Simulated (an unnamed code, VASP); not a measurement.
Rb: VASP beside the unnamed code

The input INCAR:

```
SYSTEM = Rb
  AGGAC = 1.0
  AGGAX = 1.0
  ALDAC = 0.0
  ALDAX = 1.0
  ALGO = Normal
  EDIFF = 1E-6
  ENCUT = 520
  GGA = B5
  ISIF = 2
  ISMEAR = -1
  LASPH = .True.
  LCHARG = .False.
  LREAL = .False.
  LWAVE = .False.
  NBANDS = 16
  NELM = 100
  PREC = Accurate
  SIGMA = 0.1
```

Contents of KPOINTS:

```
k-points
0
Gamma
  8 8 6
  0 0 0
```

Contents of POSCAR:

```
Rb
1.0
   -4.3958997273      4.3902823391      2.2986024329
    4.3902823391     -4.3958997273      2.2986024329
    4.5104264152      4.5104264152     -2.3088906897
Rb
2
Direct
    0.9998185559      0.0001814441      1.0000000000
    0.7501814441      0.2498185559      0.5000000000
```

Input for the unnamed code:

```yaml
crystal:
  lattice:
    - [-4.3958997273, 4.3902823391, 2.2986024329]
    - [4.3902823391, -4.3958997273, 2.2986024329]
    - [4.5104264152, 4.5104264152, -2.3088906897]
  atoms:
    - { symbol: Rb, position: [0.9998185559, 0.0001814441, 1.0] }
    - { symbol: Rb, position: [0.7501814441, 0.2498185559, 0.5] }
hamiltonian:
  xc: blyp
  pseudopotentials:
    kind: paw
    paw:
      Rb: "pseudopotentials/Rb.paw"
basis:
  ecutwfc: 420
  fft_grid_basis: typed
kpoints:
  mp_grid: { grid: [8, 8, 6], shift: [0, 0, 0] }
magnetization:
  spin_polarized: false
scf:
  occupations: { method: fermi_dirac, width: 0.1 }
  lower_state_search: "off"
output:
  stress: true
```

Alike in both runs: task single point; functional BLYP; k mesh 8 × 8 × 6; occupations fermi-dirac, width 0.1 eV; no spin polarisation.

|  | VASP | unnamed code |
| --- | --- | --- |
| version | VASP 6.6.1 | unnamed code |
| potentials or method | VASP PAW PBE potentials, release 64 (Rb_sv) | plane waves (420 eV) with PAW, scalar-relativistic |
| plane-wave cutoff (eV) | 520 | 420 |
| valence electrons in the cell | 18 | 18 |

```csv
,VASP,unnamed code,unnamed code less VASP
pressure (GPa),0.3,0.3,0.00
"traceless stress, the component that is largest in VASP (GPa)",0.07,0.07,-0.003
```

VASP's potentials were made for PBE, not for BLYP. The functional is the same, so the differences come from potentials, cutoffs and numerics.
